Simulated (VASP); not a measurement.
# Sn2C3 (P4/mmm) in VASP: further runs, part 2 of 2

VASP 6.6.1. Earlier steps stand in the parts before.

## 3. Relaxation of cell and atoms, PBE

This run uses another cell than the first one, of 20.15 Å³/atom.

Contents of INCAR:

```
SYSTEM = Sn2C3
ALGO = Normal ; EDIFF = 1E-7
EDIFFG = -0.08 ; ENCUT = 600
GGA = PE ; GGA_COMPAT = .FALSE.
IBRION = 2 ; ISIF = 3
ISMEAR = 0 ; LASPH = .TRUE.
LCHARG = .FALSE. ; LREAL = .FALSE.
LWAVE = .FALSE. ; NELM = 120
NELMIN = 4 ; NSW = 36
PREC = Accurate ; SIGMA = 0.2
```

Contents of KPOINTS:

```
k-points
0
G
  3 3 4
  0 0 0
```

Contents of POSCAR:

```
Sn2C3
1.0
    4.9512694500      0.0000000000      0.0000000000
    0.0000000000      4.9512694500      0.0000000000
    0.0000000000      0.0000000000      4.1094146400
Sn C
2 3
Direct
    0.5000000000      0.5000000000      0.0000000000
    0.5000000000      0.5000000000      0.5000000000
    0.0000000000      0.0000000000      0.8156586600
    0.0000000000      0.0000000000      0.1843413400
    0.0000000000      0.0000000000      0.5000000000
```

Potentials or basis: VASP PAW PBE potentials, release 64 (Sn_d, C).

The run is started by

```console
$ cat potpaw_PBE.64/Sn_d/POTCAR potpaw_PBE.64/C/POTCAR > POTCAR
$ mpirun -np 1 vasp_std > vasp.out
```

OUTCAR:

```text
SYSTEM = Sn2C3
   EDIFF = 1E-7
   EDIFFG = -0.08
   ENCUT = 600
   GGA = PE
   IBRION = 2
   ISIF = 3
   ISMEAR = 0
   LASPH = .TRUE.
   LREAL = .FALSE.
   NELM = 120
   NELMIN = 4
   NSW = 36
   PREC = Accurate

 ion  position               nearest neighbor table
   1  0.500  0.500  0.000-   2 2.05   2 2.05
   2  0.500  0.500  0.500-   1 2.05   1 2.05
   3  0.000  0.000  0.816-   5 1.30   4 1.52
   4  0.000  0.000  0.184-   5 1.30   3 1.52
   5  0.000  0.000  0.500-   3 1.30   4 1.30

  LATTYP: Found a simple tetragonal cell.
 ALAT       =     4.9512694500
 C/A-ratio  =     0.8299719257

  Lattice vectors:

 A1 = (   4.9512694500,   0.0000000000,   0.0000000000)
 A2 = (   0.0000000000,   4.9512694500,   0.0000000000)
 A3 = (   0.0000000000,   0.0000000000,   4.1094146400)

Analysis of symmetry for initial positions (statically):
=====================================================================
 Subroutine PRICEL returns:
 Original cell was already a primitive cell.

 Routine SETGRP: Setting up the symmetry group for a
 simple tetragonal supercell.

 Subroutine GETGRP returns: Found 16 space group operations
 (whereof 16 operations were pure point group operations)
 out of a pool of 16 trial point group operations.

The static configuration has the point symmetry D_4h.

[... 161 lines left out ...]
  in kB        4.6775885      4.6775885    866.4764520      0.0000000      0.0000000     -0.0000000
  external PRESSURE =     291.9438763 kB  Pullay stress =       0.0000000 kB
[... 98 lines left out ...]
  FREE ENERGIE OF THE ION-ELECTRON SYSTEM (eV)
  ---------------------------------------------------
  free  energy   TOTEN  =       -21.9912035825 eV

  energy  without entropy=      -21.8875704782  energy(sigma->0) =      -21.93938703

 E-fermi :   4.2637     XC(G=0):  -9.1863

 val. band max:        3.8664326833   @ k =   0.0000   0.0000   0.0000
 cond. band min:       4.3234403749   @ k =   0.3333   0.3333   0.2500
 fundamental gap:      0.4570076917
 Fermi energy:         4.2636596712

 k-point     1 :       0.0000    0.0000    0.0000
  band No.  band energies     occupation
      1     -19.6980      2.00000
      2     -18.4429      2.00000
      3     -18.4429      2.00000
      4     -17.6292      2.00000
      5     -17.6205      2.00000
      6     -17.4311      2.00000
[... 232 lines left out ...]
     23       5.9173      0.00000
     24       6.0674      0.00000

[... ionic steps 4 to 18 ...]

--------------------------------------- Ionic step       19  -------------------------------------------

 number of electron      40.0000002 magnetization

------------------------ aborting loop because EDIFF is reached ----------------------------------------
[... 73 lines left out ...]
--------------------------------------- Ionic step       21  -------------------------------------------

 number of electron      39.9999998 magnetization

 Free energy of the ion-electron system (eV)
  ---------------------------------------------------
  ext. energy  EPLUGINS =         0.00000000
  ---------------------------------------------------
  free energy    TOTEN  =       -23.82557959 eV

  energy without entropy =      -23.79445292  energy(sigma->0) =      -23.81001625

 E-fermi :   4.7822     XC(G=0):  -9.3913

 val. band max:        4.4063595018   @ k =   0.0000   0.0000   0.0000
 cond. band min:       4.8521804799   @ k =   0.3333   0.3333   0.2500
 fundamental gap:      0.4458209781
 Fermi energy:         4.7822284153

 k-point     1 :       0.0000    0.0000    0.0000
  band No.  band energies     occupation
      1     -19.3209      2.00000
      2     -18.0467      2.00000
      3     -18.0467      2.00000
      4     -17.2187      2.00000
      5     -17.2092      2.00000
      6     -17.0146      2.00000
[... 264 lines left out ...]
  FREE ENERGIE OF THE ION-ELECTRON SYSTEM (eV)
  ---------------------------------------------------
  free  energy   TOTEN  =       -23.8255795931 eV

  energy  without entropy=      -23.7944529155  energy(sigma->0) =      -23.81001625

 reached required accuracy - stopping structural energy minimisation
```

OSZICAR:

```text
N       E                     dE             d eps       ncg     rms          rms(c)
DAV:   1     0.392326903141E+03    0.39233E+03   -0.22038E+04   432   0.238E+03
DAV:   2     0.289493877103E+02   -0.36338E+03   -0.35863E+03   440   0.574E+02
DAV:   3    -0.227152576725E+02   -0.51665E+02   -0.50542E+02   544   0.189E+02
[... 258 lines left out ...]
DAV:   5    -0.238255782665E+02    0.14246E-04   -0.73475E-05   576   0.662E-02    0.811E-03
DAV:   6    -0.238255787829E+02   -0.51643E-06   -0.14911E-05   560   0.260E-02    0.454E-03
DAV:   7    -0.238255795018E+02   -0.71885E-06   -0.18290E-06   488   0.787E-03    0.184E-03
DAV:   8    -0.238255796875E+02   -0.18568E-06   -0.34561E-07   384   0.456E-03    0.615E-04
DAV:   9    -0.238255795931E+02    0.94370E-07   -0.82689E-08   216   0.276E-03
  21 F= -.23825580E+02 E0= -.23810016E+02  d E =-.459150E-02
```

CONTCAR:

```text
Sn2C3
   1.00000000000000
     4.6752553249756286    0.0000000000000000    0.0000000000000000
     0.0000000000000000    4.6752553249756286   -0.0000000000000000
    -0.0000000000000000    0.0000000000000000    4.5079313554702036
  Sn              C
     2     3
Direct
     0.5000000000000000    0.5000000000000000    1.0000000000000000
     0.5000000000000000    0.5000000000000000    0.5000000000000000
     0.0000000000000000    0.0000000000000000    0.8358894977423627
     0.0000000000000000    0.0000000000000000    0.1641105022576372
     0.0000000000000000    0.0000000000000000    0.5000000000000000

  0.00000000E+00  0.00000000E+00  0.00000000E+00
  0.00000000E+00  0.00000000E+00  0.00000000E+00
  0.00000000E+00  0.00000000E+00  0.00000000E+00
  0.00000000E+00  0.00000000E+00  0.00000000E+00
  0.00000000E+00  0.00000000E+00  0.00000000E+00
```

Run time: 6.7 min. Hardware: 1 thread of Intel Xeon 8481C, shared host; peak memory 0.25 GiB.

Results:

```
Free energy                           : -23.8256 eV
Relaxed volume                        : 19.71 Å³/atom
Relaxed cell                          : a = 4.675 Å, b = 4.675 Å, c = 4.508 Å, α = 90.00°, β = 90.00°, γ = 90.00°
Space group after relaxing (to 0.1 Å) : P4/mmm (No. 123)
Energy gained by relaxing             : 474.4 meV/atom
Ionic steps                           : 21
Pressure after relaxing               : -0.1 GPa
Largest force after relaxing          : 0.072 eV/Å
Band gap on the k mesh                : zero (bands 20 and 21 overlap by 2.09 eV)
```

Forces in eV/Å, atoms in the order of the input:
```
Sn   0.000  0.000  0.000
Sn   0.000  0.000  0.000
C    0.000  0.000  0.072
C    0.000  0.000 -0.072
C    0.000  0.000  0.000
```

The path:
| step | energy change (eV) | largest force (eV/Å) | pressure (GPa) | volume (Å³) |
| --- | --- | --- | --- | --- |
| 1 | 0.0000 | 6.8818 | 29.19 | 100.74 |
| 2 | -0.2515 | 0.2915 | -9.21 | 154.57 |
| 3 | -0.5376 | 1.0497 | -8.54 | 147.94 |
| 4 | -0.6085 | 1.6032 | -8.13 | 144.60 |
| 5 | -0.6519 | 2.1353 | -7.71 | 139.44 |
| 6 | -1.2273 | 0.3950 | -6.89 | 120.05 |
| 7 | -2.1691 | 2.4762 | 0.34 | 110.39 |
| 8 | -2.1700 | 2.4911 | 1.21 | 109.85 |
| 9 | -2.1703 | 2.4816 | 0.74 | 110.15 |
| 10 | -2.0634 | 0.6154 | -7.36 | 112.45 |
| 11 | -2.2694 | 0.4725 | -2.95 | 111.00 |
| 12 | -2.2843 | 0.5756 | 1.20 | 106.78 |
| 13 | -2.3063 | 0.0624 | -0.57 | 108.62 |
| 14 | -2.3197 | 0.1674 | -0.78 | 107.30 |
| 15 | -2.3489 | 0.4530 | -1.56 | 103.36 |
| 16 | -2.3545 | 0.4436 | -1.26 | 102.62 |
| 17 | -2.3654 | 0.4114 | -0.32 | 100.41 |
| 18 | -2.3581 | 0.3309 | 1.81 | 96.09 |
| 19 | -2.3674 | 0.3885 | 0.32 | 99.04 |
| 20 | -2.3699 | 0.2859 | 0.18 | 98.87 |
| 21 | -2.3720 | 0.0724 | -0.09 | 98.53 |

Final structure:
```
CELL_PARAMETERS angstrom
4.67526 0.00000 0.00000
0.00000 4.67526 0.00000
0.00000 0.00000 4.50793
ATOMIC_POSITIONS crystal
Sn 0.50000 0.50000 0.00000
Sn 0.50000 0.50000 0.50000
C 0.00000 0.00000 0.83589
C 0.00000 0.00000 0.16411
C 0.00000 0.00000 0.50000
```

Levels at points of the mesh, in eV from the Fermi level:
| k point | band 16 | band 17 | band 18 | band 19 | band 20 | band 21 | band 22 | band 23 | band 24 |
| --- | --- | --- | --- | --- | --- | --- | --- | --- | --- |
| (0.00, 0.00, 0.00) | -4.84 | -3.62 | -0.68 | -0.38 | -0.38 | 1.50 | 1.50 | 1.93 | 1.93 |
| (0.00, 0.00, 0.50) | -3.16 | -3.16 | -3.01 | -3.01 | 1.55 | 1.94 | 1.94 | 1.99 | 1.99 |

Caveat: the k points lie up to 0.45 Å⁻¹ apart in the final cell, too coarse for converged energies and pressures of a metal; spin-orbit coupling is left out, which moves the levels of the heavy elements; the relaxation stopped at a loose force limit of 0.08 eV/Å, so its end isn't a converged minimum.

## 4. Single point, PBE

This run uses another cell than the first one, of 19.98 Å³/atom.

Contents of INCAR:

```
PREC = Accurate
ENCUT = 600
EDIFF = 1E-6
ISMEAR = 0
SIGMA = 0.2
LREAL = F
LASPH = T
NELM = 120
ALGO = Normal
ISIF = 2
LWAVE = F
LCHARG = T
GGA = PE
LELF = T
LVHAR = T
NBANDS = 28
GGA_COMPAT = F
```

Contents of KPOINTS:

```
Automatic mesh
0
Gamma
  3 3 4
```

Contents of POSCAR:

```
Sn2C3
1.0
    4.7073704382      0.0000000000      0.0000000000
    0.0000000000      4.7073704382      0.0000000000
    0.0000000000      0.0000000000      4.5082315422
Sn C
2 3
Direct
    0.5000000000      0.5000000000      0.0000000000
    0.5000000000      0.5000000000      0.5000000000
    0.0000000000      0.0000000000      0.8363060611
    0.0000000000      0.0000000000      0.1636939389
    0.0000000000      0.0000000000      0.5000000000
```

The run is started by

```console
$ cat potpaw_PBE.64/Sn_d/POTCAR potpaw_PBE.64/C/POTCAR > POTCAR
$ mpirun -np 1 vasp_std > vasp.out
```

Run time: 34 s. Hardware: 1 thread of Intel Xeon 8481C, shared host; peak memory 0.23 GiB.

It converged, with:

| Item | Value |
| --- | --- |
| Free energy | -23.8275 eV |
| Pressure | -0.3 GPa |
| Largest force | 0.018 eV/Å |
| Band gap on the k mesh | zero (bands 20 and 21 overlap by 2.17 eV) |

Forces on the atoms (eV/Å):
```
Sn   0.000  0.000  0.000
Sn   0.000  0.000  0.000
C    0.000  0.000 -0.018
C    0.000  0.000  0.018
C    0.000  0.000  0.000
```

Stress tensor (GPa, compression positive):
```
-0.23  0.00  0.00
 0.00 -0.23  0.00
 0.00  0.00 -0.49
```

Levels at points of the mesh, in eV from the Fermi level:
```csv
k point,band 16,band 17,band 18,band 19,band 20,band 21,band 22,band 23,band 24,band 25
"(0.00, 0.00, 0.00)",-4.74,-3.57,-0.63,-0.39,-0.39,1.59,1.59,2.05,2.05,3.60
"(0.00, 0.00, 0.50)",-3.07,-3.07,-2.89,-2.89,1.65,1.92,1.92,1.98,1.98,5.31
```

Caveat: the k points lie up to 0.44 Å⁻¹ apart, too coarse for converged energies and pressures of a metal; spin-orbit coupling is left out, which moves the levels of the heavy elements.

## 5. Summary

| task | cell | k mesh | gap on the mesh (eV) | pressure (GPa) | largest force (eV/Å) |
| --- | --- | --- | --- | --- | --- |
| single point | a = 4.401, b = 4.401, c = 4.047 Å, 5 atoms, atomic positions A | 4 × 4 × 3 | none | -0.2 | 0.03 |
| relaxation of cell and atoms | relaxed from a = 4.951, b = 4.951, c = 4.109 Å, 5 atoms, atomic positions B | 3 × 3 × 4 | none | -0.1 | 0.07 |
| single point | a = 4.707, b = 4.707, c = 4.508 Å, 5 atoms, atomic positions C | 3 × 3 × 4 | none | -0.3 | 0.02 |

Alike in all rows: level PBE; potentials or basis VASP PAW PBE potentials, release 64 (Sn_d, C); no spin polarisation; cutoff (eV) 600; smearing gaussian 0.2 eV.

Caveats: all runs use coarse meshes; spin-orbit coupling is left out, which moves the levels of the heavy elements; semilocal functionals underestimate gaps, and a narrow one can read as zero (at least some runs); the relaxation stopped at a loose force limit of 0.08 eV/Å, so its end isn't a converged minimum (at least some runs).

Total energies depend on the potentials used, so only differences within one code and one set of settings carry meaning.

The gap in the log of VASP goes by the Fermi energy; the results here count the filled bands.